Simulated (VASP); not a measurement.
# HfN (P6_3/mmc) in VASP: notebook

Aim: see how the results for HfN move with the level of theory and the settings. Levels: LDA, r2SCAN. Tasks: single point.

Program: VASP 6.6.1. These are calculated values, not measurements. Logs are shortened: lines on timing, memory, paths and dates and some standing lists are left out, and cuts for length are marked.

### Step 1. The cell of the first run

It takes space group P6_3/mmc (No. 194, hexagonal). Conventional cell: a = 3.159 Å, b = 3.159 Å, c = 5.451 Å, α = 90.00°, β = 90.00°, γ = 120.00°. Hf (site symmetry -6m2) has 6 N at 2.28 Å within 3.0 Å. N (site symmetry -3m) has 6 Hf at 2.28 Å and 2 N at 2.73 Å within 3.0 Å.

### Step 2. Single point, LDA

The input, INCAR:

```
SYSTEM = HfN
  PREC = Accurate
  ENCUT = 520
  EDIFF = 1E-6
  ISMEAR = 0
  SIGMA = 0.1
  LREAL = .FALSE.
  LASPH = .TRUE.
  NELM = 100
  ALGO = Fast
  ISIF = 2
  LWAVE = .FALSE.
  LCHARG = .FALSE.
  NBANDS = 23
```

The input, KPOINTS:

```
regular mesh
0
G
  18 18 8
  0 0 0
```

The input, POSCAR:

```
HfN
1.0
    3.1593699056      0.0000000000      0.0000000000
   -1.5796849528      2.7360945982      0.0000000000
    0.0000000000      0.0000000000      5.4508227252
Hf N
2 2
Direct
    0.6666666667      0.3333333333      0.7500000000
    0.3333333333      0.6666666667      0.2500000000
    0.0000000000      0.0000000000      0.0000000000
    0.0000000000      0.0000000000      0.5000000000
```

Potentials or basis: VASP PAW LDA potentials, release 64 (Hf_pv, N).

Started as:

```
$ cat potpaw_LDA.64/Hf_pv/POTCAR potpaw_LDA.64/N/POTCAR > POTCAR
$ mpirun -np 1 vasp_std > vasp.out
```

OUTCAR:

```text
SYSTEM = HfN
   PREC = Accurate
   ENCUT = 520
   EDIFF = 1E-6
   ISMEAR = 0
   LREAL = .FALSE.
   LASPH = .TRUE.
   NELM = 100
   ISIF = 2

 ion  position               nearest neighbor table
   1  0.667  0.333  0.750-   3 2.28   4 2.28   3 2.28   4 2.28   3 2.28   4 2.28   2 3.28   2 3.28
                             2 3.28   2 3.28   2 3.28   2 3.28
   2  0.333  0.667  0.250-   3 2.28   4 2.28   3 2.28   4 2.28   3 2.28   4 2.28   1 3.28   1 3.28
                             1 3.28   1 3.28   1 3.28   1 3.28
   3  0.000  0.000  0.000-   1 2.28   2 2.28   2 2.28   1 2.28   1 2.28   2 2.28
   4  0.000  0.000  0.500-   1 2.28   2 2.28   2 2.28   1 2.28   1 2.28   2 2.28

  LATTYP: Found a hexagonal cell.
 ALAT       =     3.1593699056
 C/A-ratio  =     1.7252879175

  Lattice vectors:

 A1 = (   3.1593699056,   0.0000000000,   0.0000000000)
 A2 = (  -1.5796849528,   2.7360945982,   0.0000000000)
 A3 = (   0.0000000000,   0.0000000000,   5.4508227252)

Analysis of symmetry for initial positions (statically):
=====================================================================
 Subroutine PRICEL returns:
 Original cell was already a primitive cell.

 Routine SETGRP: Setting up the symmetry group for a
 hexagonal supercell.

 Subroutine GETGRP returns: Found 24 space group operations
 (whereof 12 operations were pure point group operations)
 out of a pool of 24 trial point group operations.

The static configuration has the point symmetry D_3d.
 The point group associated with its full space group is D_6h.

Analysis of symmetry for dynamics (positions and initial velocities):
=====================================================================
 Subroutine PRICEL returns:
 Original cell was already a primitive cell.

 Routine SETGRP: Setting up the symmetry group for a
 hexagonal supercell.

 Subroutine GETGRP returns: Found 24 space group operations
 (whereof 12 operations were pure point group operations)
 out of a pool of 24 trial point group operations.

The dynamic configuration has the point symmetry D_3d.
 The point group associated with its full space group is D_6h.

 Subroutine INISYM returns: Found 24 space group operations
 (whereof 12 operations are pure point group operations),
 and found     1 'primitive' translations

----------------------------------------------------------------------------------------

                                     Primitive cell

  volume of cell :      47.1187

  direct lattice vectors                    reciprocal lattice vectors
     3.159369906  0.000000000  0.000000000     0.316518809  0.182742220  0.000000000
    -1.579684953  2.736094598  0.000000000     0.000000000  0.365484439  0.000000000
     0.000000000  0.000000000  5.450822725     0.000000000  0.000000000  0.183458544

  length of vectors
     3.159369906  3.159369906  5.450822725     0.365484439  0.365484439  0.183458544

  position of ions in fractional coordinates (direct lattice)
     0.666666667  0.333333333  0.750000000
     0.333333333  0.666666667  0.250000000
     0.000000000  0.000000000  0.000000000
     0.000000000  0.000000000  0.500000000

  ion indices of the primitive-cell ions
   primitive index   ion index
                 1           1
                 2           2
                 3           3
                 4           4

----------------------------------------------------------------------------------------

 KPOINTS: regular mesh

Automatic generation of k-mesh.
 Grid dimensions read from file:
 generate k-points for:   18   18    8

 Generating k-lattice:

  Cartesian coordinates                     Fractional coordinates (reciprocal lattice)
     0.017584378  0.010152346  0.000000000     0.055555556 -0.000000000  0.000000000
     0.000000000  0.020304691  0.000000000     0.000000000  0.055555556  0.000000000
     0.000000000  0.000000000  0.022932318     0.000000000  0.000000000  0.125000000

  Length of vectors
     0.020304691  0.020304691  0.022932318

  Shift w.r.t. Gamma in fractional coordinates (k-lattice)
     0.000000000  0.000000000  0.000000000

 Subroutine IBZKPT returns following result:
 ===========================================

 Found    185 irreducible k-points:

 Following reciprocal coordinates:
            Coordinates               Weight
  0.000000  0.000000  0.000000      1.000000
  0.055556  0.000000  0.000000      6.000000
  0.111111  0.000000  0.000000      6.000000
  0.166667  0.000000  0.000000      6.000000
  0.222222  0.000000  0.000000      6.000000
  0.277778 -0.000000  0.000000      6.000000
[... 16 lines left out ...]
  0.333333  0.111111  0.000000     12.000000
  0.388889  0.111111  0.000000     12.000000
 [... further k-points ...]
   k-points           NKPTS =    185   k-points in BZ     NKDIM =    185   number of bands    NBANDS=     23
   number of dos      NEDOS =    301   number of ions     NIONS =      4
   total plane-waves  NPLWV =  24192
   dimension x,y,z NGX =    24 NGY =   24 NGZ =   42
   dimension x,y,z NGXF=    48 NGYF=   48 NGZF=   84
   ions per type =               2   2
   NGX,Y,Z   is equivalent  to a cutoff of  12.63, 12.63, 12.81 a.u.
   NGXF,Y,Z  is equivalent  to a cutoff of  25.26, 25.26, 25.62 a.u.
 SYSTEM =  HfN
   PREC   = accura    normal or accurate (medium, high low for compatibility)
   ISTART =      0    job   : 0-new  1-cont  2-samecut
   ICHARG =      2    charge: 1-file 2-atom 10-const
   ISPIN  =      1    spin polarized calculation?
   LNONCOLLINEAR =      F non collinear calculations
   LSORBIT =      F    spin-orbit coupling
   LASPH  =      T    aspherical Exc in radial PAW
   ENCUT  =  520.0 eV  38.22 Ry    6.18 a.u.   5.87  5.87 10.13*2*pi/ulx,y,z
   NELM   =    100;   NELMIN=  2; NELMDL= -5     # of ELM steps
   EDIFF  = 0.1E-05   stopping-criterion for ELM
   LREAL  =      F    real-space projection
   EDIFFG = 0.1E-04   stopping-criterion for IOM
   NSW    =      0    number of steps for IOM
   IBRION =     -1    ionic relax: 0-MD 1-quasi-New 2-CG
   NFREE  =      0    steps in history (QN), initial steepest desc. (CG)
   ISIF   =      2    stress and relaxation
   ISYM   =      2    0-nonsym 1-usesym 2-fastsym
   POTIM  = 0.5000    time-step for ionic-motion
   TEBEG  =    0.0;   TEEND  =   0.0 temperature during run
   PSTRESS=    0.0 pullay stress
   NELECT =      30.0000    total number of electrons
   NUPDOWN=      -1.0000    fix difference up-down
   EMIN   =  10.00;   EMAX   =-10.00  energy-range for DOS
   EFERMI =   0.00;   METHOD = LEGACY
   ISMEAR =     0;   SIGMA  =   0.10  broadening in eV -4-tet -1-fermi 0-gaus
   EFERMI_NEDOS =   21; number of points for ismear=-14 and -15
   IALGO  =     68    algorithm
   IMIX   =      4    mixing-type and parameters
     AMIX     =   0.40;   BMIX     =  1.00
     AMIX_MAG =   1.60;   BMIX_MAG =  1.00
  volume/ion in A,a.u.               =      11.78        79.49
  Fermi-wavevector in a.u.,A,eV,Ry     =   1.408372  2.661437 26.987313  1.983512
  Thomas-Fermi vector in A             =   2.530536
   LORBIT       =      0    0 simple, 1 ext, 2 COOP (PROOUT), +10 PAW based schemes
   GGA     = CA    functional components
   LHFCALC =     F    Hartree Fock is set to
   AEXX    =    0.0000 exact exchange contribution
   IVDW    =     0    specifies the selected vdW correction
   LEPSILON=     F    determine dielectric tensor
   LRPA    =     F    only Hartree local field effects (RPA)
 non-spin polarized calculation
 RMM-DIIS sequential band-by-band and
 Gauss-broadening in eV      SIGMA  =   0.10
  energy-cutoff  :      520.00
  volume of cell :       47.12
 maximum number of plane-waves:      1286
 NGX is ok and might be reduce to    24

 number of electron      30.0000001 magnetization

 Free energy of the ion-electron system (eV)
  ---------------------------------------------------
  ext. energy  EPLUGINS =         0.00000000
  ---------------------------------------------------
  free energy    TOTEN  =       -47.47718960 eV

  energy without entropy =      -47.47436094  energy(sigma->0) =      -47.47577527

 E-fermi :   7.5454     XC(G=0): -12.8758

 val. band max:        7.5408925937   @ k =   0.2222   0.0000   0.5000
 cond. band min:       7.5607975144   @ k =   0.3889   0.1667   0.5000
 fundamental gap:      0.0199049208
 Fermi energy:         7.5453788561

 k-point     1 :       0.0000    0.0000    0.0000
  band No.  band energies     occupation
      1     -23.9911      2.00000
      2     -23.1811      2.00000
      3     -23.0821      2.00000
      4     -23.0821      2.00000
      5     -23.0231      2.00000
      6     -23.0231      2.00000
[... 15 lines left out ...]
     22      13.0115      0.00000
     23      13.0115      0.00000

 k-point     2 :       0.0556    0.0000    0.0000
  band No.  band energies     occupation
      1     -23.9807      2.00000
      2     -23.1821      2.00000
      3     -23.1072      2.00000
      4     -23.0902      2.00000
      5     -23.0479      2.00000
      6     -23.0254      2.00000
[... 15 lines left out ...]
     22      12.8929      0.00000
     23      12.9987      0.00000

 k-point     3 :       0.1111    0.0000    0.0000
  band No.  band energies     occupation
      1     -23.9503      2.00000
      2     -23.1852      2.00000
      3     -23.1804      2.00000
      4     -23.1167      2.00000
      5     -23.1124      2.00000
      6     -23.0330      2.00000
[... 15 lines left out ...]
     22      12.5825      0.00000
     23      12.9689      0.00000
[... 495 lines left out ...]
 k-point    23 :       0.3333    0.1111    0.0000
  band No.  band energies     occupation
      1     -23.8004      2.00000
      2     -23.6417      2.00000
      3     -23.6038      2.00000
      4     -23.3223      2.00000
      5     -23.2748      2.00000
      6     -23.1809      2.00000
[... 15 lines left out ...]
     22      13.6919      0.00000
     23      14.1661      0.00000

 k-point    24 :       0.3889    0.1111    0.0000
  band No.  band energies     occupation
      1     -23.8621      2.00000
      2     -23.6857      2.00000
      3     -23.5489      2.00000
      4     -23.3481      2.00000
      5     -23.3028      2.00000
      6     -23.1949      2.00000
[... 15 lines left out ...]
     22      13.6779      0.00000
     23      14.5767      0.00000

 [... further k-points ...]

------------------------ aborting loop because EDIFF is reached ----------------------------------------

  FORCE on cell =-STRESS in cart. coord.  units (eV):
  Direction    XX          YY          ZZ          XY          YZ          ZX
  --------------------------------------------------------------------------------------
  -------------------------------------------------------------------------------------
  Total       -4.5567229     -4.5567229     -4.6386730      0.0000000      0.0000000      0.0000000
  in kB     -154.9421426   -154.9421426   -157.7286889      0.0000000      0.0000000      0.0000000
  external PRESSURE =    -155.8709914 kB  Pullay stress =       0.0000000 kB

 VOLUME and BASIS-vectors are now :
 -----------------------------------------------------------------------------
  energy-cutoff  :      520.00
  volume of cell :       47.12
      direct lattice vectors                 reciprocal lattice vectors
     3.159369906  0.000000000  0.000000000     0.316518809  0.182742220  0.000000000
    -1.579684953  2.736094598  0.000000000     0.000000000  0.365484439  0.000000000
     0.000000000  0.000000000  5.450822725     0.000000000  0.000000000  0.183458544

 POSITION                                       TOTAL-FORCE (eV/Angst)
 -----------------------------------------------------------------------------------
      1.57968      0.91203      4.08812        -0.000000      0.000000      0.000000
     -0.00000      1.82406      1.36271         0.000000     -0.000000      0.000000
      0.00000      0.00000      0.00000         0.000000      0.000000      0.000000
      0.00000      0.00000      2.72541         0.000000      0.000000      0.000000
 -----------------------------------------------------------------------------------
    total drift:                               -0.000000      0.000000     -0.000000

  FREE ENERGIE OF THE ION-ELECTRON SYSTEM (eV)
  ---------------------------------------------------
  free  energy   TOTEN  =       -47.4771896013 eV

  energy  without entropy=      -47.4743609373  energy(sigma->0) =      -47.47577527
```

It took 6.7 min on 1 thread of Oxide Virtual Turin-like, shared host; peak memory 0.24 GiB.

What came out:

```
Free energy            : -47.4772 eV
Pressure               : -15.6 GPa
Band gap on the k mesh : zero (bands 15 and 16 overlap by 2.22 eV)
```

Stress tensor (GPa, compression positive):
```
-15.49   0.00   0.00
  0.00 -15.49   0.00
  0.00   0.00 -15.77
```

Levels at points of the mesh, in eV from the Fermi level:
| k point | band 13 | band 14 | band 15 | band 16 | band 17 | band 18 |
| --- | --- | --- | --- | --- | --- | --- |
| (0.00, 0.00, 0.00) | -3.49 | -1.65 | -0.60 | 0.69 | 0.69 | 1.06 |
| (0.50, 0.00, 0.00) | -3.18 | -2.71 | -2.34 | 2.41 | 2.70 | 4.28 |
| (0.00, 0.00, 0.50) | -4.28 | -4.28 | 1.80 | 1.80 | 2.81 | 2.81 |
| (0.50, 0.00, 0.50) | -4.37 | -4.37 | -0.24 | -0.24 | 4.58 | 4.58 |

Caveat: the cell stands under tension; spin-orbit coupling is left out, which moves the levels of the heavy elements.

(Part 1 of 2 ends here.)

The gap in the log of VASP goes by the Fermi energy; the results here count the filled bands.